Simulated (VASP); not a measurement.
# RbCl (Fm-3m) in VASP: single point with PBEsol

Aim: the single point of RbCl with PBEsol.

Everything below comes from runs of VASP 6.6.1. Logs are shortened: lines on timing, memory, paths and dates and some standing lists are left out, and cuts for length are marked.

**1. The cell of the first run**

Symmetry: Fm-3m, No. 225, cubic system. The conventional cell has a = 6.704 Å, b = 6.704 Å, c = 6.704 Å, α = 90.00°, β = 90.00°, γ = 90.00°. Rb (site symmetry m-3m) has 6 Cl at 3.35 Å within 4.4 Å. Cl (site symmetry m-3m) has 6 Rb at 3.35 Å within 4.4 Å.

**2. Single point, PBEsol (volume scaled by 1.04)**

Input file INCAR:

```
SYSTEM = RbCl
PREC     = Accurate       ! precision mode
ENCUT    = 500            ! plane-wave cutoff, eV
EDIFF    = 1E-6           ! SCF threshold, eV
ISMEAR   = -1             ! smearing method
SIGMA    = 0.02           ! smearing width, eV
LREAL    = .False.        ! projectors in reciprocal space
LASPH    = .True.         ! aspherical terms in the spheres
NELM     = 120            ! most SCF steps
ALGO     = Normal         ! electronic algorithm
ISIF     = 2              ! what is computed and relaxed
LWAVE    = .False.        ! write WAVECAR
LCHARG   = .False.        ! write CHGCAR
GGA      = PS             ! functional
NBANDS   = 15             ! bands
GGA_COMPAT= .False.
```

Input file KPOINTS:

```
Automatic mesh
0
Gamma
  8 8 8
  0 0 0
```

Input file POSCAR:

```
RbCl
1.0
    0.0000000000      3.3522479449      3.3522479449
    3.3522479449      0.0000000000      3.3522479449
    3.3522479449      3.3522479449      0.0000000000
Rb Cl
1 1
Direct
    0.0000000000      0.0000000000      0.0000000000
    0.5000000000      0.5000000000      0.5000000000
```

Potentials or basis: VASP PAW PBE potentials, release 64 (Rb_sv, Cl).

Command:

```bash
$ cat potpaw_PBE.64/Rb_sv/POTCAR potpaw_PBE.64/Cl/POTCAR > POTCAR
$ mpirun -np 1 vasp_std > vasp.out
```

OUTCAR:

```text
SYSTEM = RbCl
   PREC = Accurate
   ENCUT = 500
   EDIFF = 1E-6
   ISMEAR = -1
   LREAL = .False.
   LASPH = .True.
   NELM = 120
   ISIF = 2
   GGA = PS

 ion  position               nearest neighbor table
   1  0.000  0.000  0.000-   2 3.35   2 3.35   2 3.35   2 3.35   2 3.35   2 3.35
   2  0.500  0.500  0.500-   1 3.35   1 3.35   1 3.35   1 3.35   1 3.35   1 3.35

  LATTYP: Found a face centered cubic cell.
 ALAT       =     6.7044958898

  Lattice vectors:

 A1 = (   0.0000000000,   3.3522479449,   3.3522479449)
 A2 = (   3.3522479449,   0.0000000000,   3.3522479449)
 A3 = (   3.3522479449,   3.3522479449,   0.0000000000)

Analysis of symmetry for initial positions (statically):
=====================================================================
 Subroutine PRICEL returns:
 Original cell was already a primitive cell.

 Routine SETGRP: Setting up the symmetry group for a
 face centered cubic supercell.

 Subroutine GETGRP returns: Found 48 space group operations
 (whereof 48 operations were pure point group operations)
 out of a pool of 48 trial point group operations.

The static configuration has the point symmetry O_h .

Analysis of symmetry for dynamics (positions and initial velocities):
=====================================================================
 Subroutine PRICEL returns:
 Original cell was already a primitive cell.

 Routine SETGRP: Setting up the symmetry group for a
 face centered cubic supercell.

 Subroutine GETGRP returns: Found 48 space group operations
 (whereof 48 operations were pure point group operations)
 out of a pool of 48 trial point group operations.

The dynamic configuration has the point symmetry O_h .

 Subroutine INISYM returns: Found 48 space group operations
 (whereof 48 operations are pure point group operations),
 and found     1 'primitive' translations

----------------------------------------------------------------------------------------

                                     Primitive cell

  volume of cell :      75.3422

  direct lattice vectors                    reciprocal lattice vectors
     0.000000000  3.352247945  3.352247945    -0.149153645  0.149153645  0.149153645
     3.352247945  0.000000000  3.352247945     0.149153645 -0.149153645  0.149153645
     3.352247945  3.352247945  0.000000000     0.149153645  0.149153645 -0.149153645

  length of vectors
     4.740794508  4.740794508  4.740794508     0.258341691  0.258341691  0.258341691

[... 83 lines left out ...]
   NSW    =      0    number of steps for IOM
   IBRION =     -1    ionic relax: 0-MD 1-quasi-New 2-CG
   NFREE  =      0    steps in history (QN), initial steepest desc. (CG)
   ISIF   =      2    stress and relaxation
   ISYM   =      2    0-nonsym 1-usesym 2-fastsym
   POTIM  = 0.5000    time-step for ionic-motion
   TEBEG  =    0.0;   TEEND  =   0.0 temperature during run
   PSTRESS=    0.0 pullay stress
   NELECT =      16.0000    total number of electrons
   NUPDOWN=      -1.0000    fix difference up-down
   EMIN   =  10.00;   EMAX   =-10.00  energy-range for DOS
   EFERMI =   0.00;   METHOD = LEGACY
   ISMEAR =    -1;   SIGMA  =   0.02  broadening in eV -4-tet -1-fermi 0-gaus
   EFERMI_NEDOS =   21; number of points for ismear=-14 and -15
   IALGO  =     38    algorithm
   IMIX   =      4    mixing-type and parameters
     AMIX     =   0.40;   BMIX     =  1.00
     AMIX_MAG =   1.60;   BMIX_MAG =  1.00
  volume/ion in A,a.u.               =      37.67       254.22
  Fermi-wavevector in a.u.,A,eV,Ry     =   0.976717  1.845727 12.979630  0.953976
  Thomas-Fermi vector in A             =   2.107358
   LORBIT       =      0    0 simple, 1 ext, 2 COOP (PROOUT), +10 PAW based schemes
   GGA     = PS    functional components
   LHFCALC =     F    Hartree Fock is set to
   AEXX    =    0.0000 exact exchange contribution
   IVDW    =     0    specifies the selected vdW correction
   LEPSILON=     F    determine dielectric tensor
   LRPA    =     F    only Hartree local field effects (RPA)
 non-spin polarized calculation
  energy-cutoff  :      500.00
  volume of cell :       75.34
 maximum number of plane-waves:      1930
   NGX = 17   NGY = 17   NGZ = 17

 number of electron      15.9999999 magnetization

 Free energy of the ion-electron system (eV)
  ---------------------------------------------------
  ext. energy  EPLUGINS =         0.00000000
  ---------------------------------------------------
  free energy    TOTEN  =        -6.87809280 eV

  energy without entropy =       -6.87809280  energy(sigma->0) =       -6.87809280

 E-fermi :  -1.6652     XC(G=0):  -7.2893

 val. band max:       -2.1455341932   @ k =   0.0000   0.0000   0.0000
 cond. band min:       2.5427859482   @ k =   0.0000   0.0000   0.0000
 fundamental gap:      4.6883201414
 Fermi energy:        -1.6651734630

 k-point     1 :       0.0000    0.0000    0.0000
  band No.  band energies     occupation
      1     -26.1591      2.00000
      2     -14.0657      2.00000
      3     -10.2180      2.00000
      4     -10.2180      2.00000
      5     -10.2180      2.00000
      6      -2.1455      2.00000
      7      -2.1455      2.00000
      8      -2.1455      2.00000
      9       2.5428      0.00000
     10       5.7289      0.00000
     11       5.7289      0.00000
     12       5.7289      0.00000
     13       6.6677      0.00000
     14       6.6677      0.00000
[... 401 lines left out ...]
      2     -14.0811      2.00000
      3     -10.2995      2.00000
      4     -10.2905      2.00000
      5     -10.2150      2.00000
      6      -2.7559      2.00000
      7      -2.4185      2.00000
      8      -2.4158      2.00000
      9       5.3252      0.00000
     10       5.4594      0.00000
     11       7.2660      0.00000
     12       7.4222      0.00000
     13       8.2553      0.00000
     14       9.2212      0.00000
     15       9.3432      0.00000

 [... further k-points ...]
[... 5 lines left out ...]
  --------------------------------------------------------------------------------------
  -------------------------------------------------------------------------------------
  Total       -0.4692179     -0.4692179     -0.4692179      0.0000000      0.0000000     -0.0000000
  in kB       -9.9780745     -9.9780745     -9.9780745      0.0000000      0.0000000     -0.0000000
  external PRESSURE =      -9.9780745 kB  Pullay stress =       0.0000000 kB

 VOLUME and BASIS-vectors are now :
 -----------------------------------------------------------------------------
  energy-cutoff  :      500.00
  volume of cell :       75.34
      direct lattice vectors                 reciprocal lattice vectors
     0.000000000  3.352247945  3.352247945    -0.149153645  0.149153645  0.149153645
     3.352247945  0.000000000  3.352247945     0.149153645 -0.149153645  0.149153645
     3.352247945  3.352247945  0.000000000     0.149153645  0.149153645 -0.149153645

 POSITION                                       TOTAL-FORCE (eV/Angst)
 -----------------------------------------------------------------------------------
      0.00000      0.00000      0.00000         0.000000      0.000000      0.000000
      3.35225      3.35225      3.35225        -0.000000     -0.000000     -0.000000
 -----------------------------------------------------------------------------------
    total drift:                                0.000000      0.000000      0.000000

  FREE ENERGIE OF THE ION-ELECTRON SYSTEM (eV)
  ---------------------------------------------------
  free  energy   TOTEN  =        -6.8780927996 eV

  energy  without entropy=       -6.8780927996  energy(sigma->0) =       -6.87809280
```

Run time: 60 s. Hardware: 1 thread of Intel Xeon 8259CL, shared host; peak memory 0.21 GiB.

Results:

| Item | Value |
| --- | --- |
| Free energy | -6.8781 eV |
| Pressure | -1.0 GPa |
| Band gap on the k mesh | 4.69 eV, direct |

Caveat: the PAW data sets were made with another functional, which shifts forces and pressure a little. A k mesh can miss the band edges.
